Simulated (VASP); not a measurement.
Runs of VASP 6.6.1 on KMgF3. The structure is that of space group Pm-3m (No. 221), or close to it. The cells are those of the table. 

| cell | gap on the mesh (eV) | pressure (GPa) |
| --- | --- | --- |
| a = 4.051, b = 4.051, c = 3.959 Å, 5 atoms | (c) | -1.8 |
| a = 3.931, b = 3.931, c = 4.027 Å, 5 atoms | 7.23 | 1.3 |
| a = 3.872, b = 3.872, c = 4.063 Å, 5 atoms | (b) | 3.4 |
| a = 4.051, b = 4.051, c = 3.955 Å, 5 atoms | 6.94 | -1.8 |
| a = 3.872, b = 3.872, c = 4.066 Å, 5 atoms | (a) | 3.3 |
| a = 3.991 Å, 5 atoms | 7.09 | -0.4 |

Alike in all rows: task single point; level PBEsol; potentials or basis VASP PAW PBE potentials, release 64 (K_sv, Mg, F); no spin polarisation; k mesh 6 × 6 × 6; cutoff (eV) 520; smearing gaussian 0.02 eV.

Question: Estimate the missing entries.

Answer: (a) 7.37; (b) 7.38; (c) 6.93.

Caveats: the PAW data sets were made with another functional, which shifts forces and pressure a little; the stress differs along the axes, from -0 to 5 GPa (at least some runs).

A k mesh can miss the band edges.

Run times: 6 timed runs behind this (PBEsol single point; inputs of 5 atoms) took 49 to 72 s of wall time each (median 63 s), on one MPI rank of virtual AMD Turin. Launch command: `mpirun -np 1 vasp_std > vasp.out`. The hosts were shared, so the times are rough.
